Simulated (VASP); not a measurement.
W3S, 4 atoms in the cell. The cell holds a slab with vacuum, 4 atoms: a = 2.855 Å, b = 2.855 Å, c = 19.445 Å, α = 90.00°, β = 90.00°, γ = 90.00°. 

| Property | Result |
| --- | --- |
| Program | VASP 6.6.1 |
| Task | relaxation of the atoms |
| Functional | PBE |
| Potentials or basis | VASP PAW PBE potentials, release 64 (W_sv, S) |
| Cutoff | 520 eV |
| k mesh | 9 × 9 × 1 |
| Occupations | gaussian, width 0.1 eV |
| Spin | no spin polarisation |
| Dipole correction | yes |
| Atoms held fixed (from 0) | [0, 1, 2] |
| Further INCAR settings | ALGO = Normal; EDIFF = 1e-06; IBRION = 2; EDIFFG = -0.025; NSW = 36 |
| Atoms held along some axes (from 0) | atom 3 along a and b |

Potentials or basis: VASP PAW PBE potentials, release 64 (W_sv, S).

Command:

```sh
$ cat potpaw_PBE.64/W_sv/POTCAR potpaw_PBE.64/S/POTCAR > POTCAR
$ mpirun -np 1 vasp_std > vasp.out
```

Hardware: 1 thread of Intel Xeon 8481C (shared host).

Q: How long does it take, and how much memory?

A: Wall time 4.7 min on 1 thread of Intel Xeon 8481C, on a shared host, peak memory 0.31 GiB. Counts: scf iterations 49, k points 15, ion steps 3.
